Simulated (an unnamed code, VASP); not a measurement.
NbSeS: VASP beside the unnamed code

```xyz
3
Lattice="3.6138 0.0000 0.0000 -1.8069 3.1296 0.0000 0.0000 0.0000 32.0000" Properties=species:S:1:pos:R:3 pbc="T T T"
Nb    0.0000    0.0000   16.0876
S     0.0000    2.0864   17.5040
Se    0.0000    2.0864   14.4085
```

Change from the starting cell: biaxial strain +0.070, atoms relaxed.

Alike in both runs: functional PBE; dispersion D3(BJ); k mesh 15 × 15 × 1; occupations gaussian, width 0.1 eV; no spin polarisation.

The unnamed code relaxed the structure, and its values are those at the end. VASP's run is a single point on that final structure, the one shown.

|  | VASP | unnamed code |
| --- | --- | --- |
| version | VASP 6.6.1 | unnamed code |
| potentials or method | VASP PAW PBE potentials, release 64 (Nb_sv, S, Se), cutoff 400 eV | scalar-relativistic, plane waves, PAW |
| valence electrons in the cell | 25 | 35 |

The unnamed code gave:

- gap on the k mesh at the Fermi level (eV): none
- rms of the force components (eV/Å): 0.003

**Question.** Estimate VASP's values.

**Answer.** gap on the k mesh at the Fermi level (eV): none; rms of the force components (eV/Å): 0.006.

A gap of «none» marks a metal or a gap that the smearing closes. VASP's potentials hold 25 valence electrons a cell and the unnamed code's 35, so a difference there can come from the potentials and not from the codes. The unnamed code's warnings: stress scf threshold loose.
